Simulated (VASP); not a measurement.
Cr2O3, 10 atoms in the cell. It takes space group R-3c (No. 167, trigonal). The conventional cell has a = 5.030 Å, b = 5.030 Å, c = 13.605 Å, α = 90.00°, β = 90.00°, γ = 120.00°. Within 2.6 Å of Cr (site symmetry 3) lie 6 O at 1.98 to 2.04 Å. Within 2.9 Å of O (site symmetry 2) lie 4 Cr at 1.98 to 2.04 Å and 8 O at 2.63 to 2.87 Å. 

- Program: VASP 6.6.1
- Task: single point
- Functional: PBE
- Potentials or basis: VASP PAW PBE potentials, release 64 (Cr_pv, O)
- Cutoff: 600 eV
- k mesh: 6 × 6 × 6
- Occupations: gaussian, width 0.05 eV
- Spin: no spin polarisation
- Dipole correction: no
- Further INCAR settings: ALGO = Normal; EDIFF = 1e-06; NBANDS = 53

Potentials or basis: VASP PAW PBE potentials, release 64 (Cr_pv, O).

Launch:

```console
$ cat potpaw_PBE.64/Cr_pv/POTCAR potpaw_PBE.64/O/POTCAR > POTCAR
$ mpirun -np 1 vasp_std > vasp.out
```

Hardware: 1 thread of Intel(R) Xeon(R) Processor (Emerald Rapids), on a shared host.

How long does it take, and how much memory?

Wall time 5.4 min on 1 thread of Intel(R) Xeon(R) Processor (Emerald Rapids), on a shared host, peak memory 0.4 GiB. Counts: scf iterations 18, k points 32.
